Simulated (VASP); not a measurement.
**KBr: single point with r2SCAN**

Crystal: KBr.

```
K Br
1.0
     0.00000    3.62175    3.29250
     3.62175    0.00000    3.29250
     3.62175    3.62175    0.00000
K Br
1 1
Direct
  0.00000 0.00000 0.00000
  0.50000 0.50000 0.50000
```

This cell differs from its parent crystal: strain +0.1000 x Voigt [1, 1, 0, 0, 0, 0].

* Program: VASP 6.6.1
* Task: single point
* Functional: r2SCAN
* Potentials or basis: VASP PAW PBE potentials, release 64 (K_sv, Br)
* Cutoff: 520 eV
* k mesh: 6 × 6 × 6
* Occupations: gaussian, width 0.05 eV
* Spin: no spin polarisation

```yaml
Pressure: -1.6 GPa
Band_gap_on_the_k_mesh: 4.61 eV
```

Stress tensor (GPa, compression positive):
```
-2.06  0.00  0.00
 0.00 -2.06  0.00
 0.00  0.00 -0.63
```

Levels at points of the mesh, in eV from the valence-band top:
| k point | band 5 | band 6 | band 7 | band 8 | band 9 | band 10 | band 11 | band 12 |
| --- | --- | --- | --- | --- | --- | --- | --- | --- |
| (0.00, 0.00, 0.00) | -11.98 | -0.01 | 0.00 | 0.00 | 4.61 | 8.02 | 8.02 | 8.52 |
| (0.50, 0.00, 0.00) | -11.75 | -0.86 | -0.22 | -0.22 | 6.73 | 8.12 | 9.88 | 10.00 |
| (0.50, 0.50, 0.00) | -12.02 | -0.59 | -0.28 | -0.28 | 6.40 | 7.52 | 9.47 | 9.98 |
| (0.50, 0.00, 0.50) | -12.00 | -0.65 | -0.23 | -0.16 | 6.57 | 7.32 | 8.94 | 9.82 |

Wall time 99 s on 1 thread of AMD EPYC 9R45 96-Core Processor (Zen 5) (shared host), peak memory 0.22 GiB.

Caveat: the cell differs from its parent crystal (strain +0.1000 x Voigt [1, 1, 0, 0, 0, 0]); the PAW data sets were made with another functional, which shifts forces and pressure a little.
